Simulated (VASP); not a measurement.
Wanted: the native input for a VASP 6.6.1 run.

```yaml
Task: relaxation of cell and atoms
Functional: PBE
Potentials_or_basis: VASP PAW PBE potentials, release 64 (Rb_sv, W_sv)
Cutoff: 600 eV
k_mesh: 12 × 12 × 12
Occupations: gaussian, width 0.1 eV
Spin: no spin polarisation
Dipole_correction: no
Further_INCAR_settings: ALGO = Fast; EDIFF = 1e-07; IBRION = 2; EDIFFG = -0.01; NSW = 100; ISIF = 3
```

The structure of RbW lies in POSCAR:

```
RbW
1.0
    0.0000000000      3.6206858344      3.6206858344
    3.6206858344      0.0000000000      3.6206858344
    3.6206858344      3.6206858344      0.0000000000
Rb W
2 2
Direct
    0.0000000000      0.0000000000      0.0000000000
    0.2500000000      0.2500000000      0.2500000000
    0.5000000000      0.5000000000      0.5000000000
    0.7500000000      0.7500000000      0.7500000000
```

One way to write it, as run:

INCAR

```
SYSTEM = RbW
  PREC = Accurate
  ENCUT = 600
  EDIFF = 1E-7
  ISMEAR = 0
  SIGMA = 0.1
  LREAL = .FALSE.
  LASPH = .TRUE.
  NELM = 80
  ALGO = Fast
  ISIF = 3
  LWAVE = .FALSE.
  LCHARG = .FALSE.
  GGA = PE
  IBRION = 2
  NSW = 100
  EDIFFG = -0.01
```

KPOINTS

```
regular mesh
0
G
  12 12 12
  0 0 0
```

Potentials or basis: VASP PAW PBE potentials, release 64 (Rb_sv, W_sv).

Run with:

```bash
$ cat potpaw_PBE.64/Rb_sv/POTCAR potpaw_PBE.64/W_sv/POTCAR > POTCAR
$ mpirun -np 1 vasp_std > vasp.out
```

Results of the run:

| Item | Value |
| --- | --- |
| Relaxed volume | 23.84 Å³/atom |
| Relaxed cell | a = 5.128 Å, b = 5.128 Å, c = 5.128 Å, α = 60.00°, β = 60.00°, γ = 60.00° |
| Space group after relaxing (to 0.1 Å) | Fd-3m (No. 227) |
| Energy gained by relaxing | 0.1 meV/atom |
| Ionic steps | 3 |
| Pressure after relaxing | 0.0 GPa |
| Band gap on the k mesh | zero (bands 23 and 24 overlap by 0.66 eV) |

Caveat: spin-orbit coupling is left out, which moves the levels of the heavy elements.

Run time: 15 min on 1 thread of AMD EPYC 9R45 96-Core Processor (Zen 5), with other jobs on the host, peak memory 0.38 GiB.
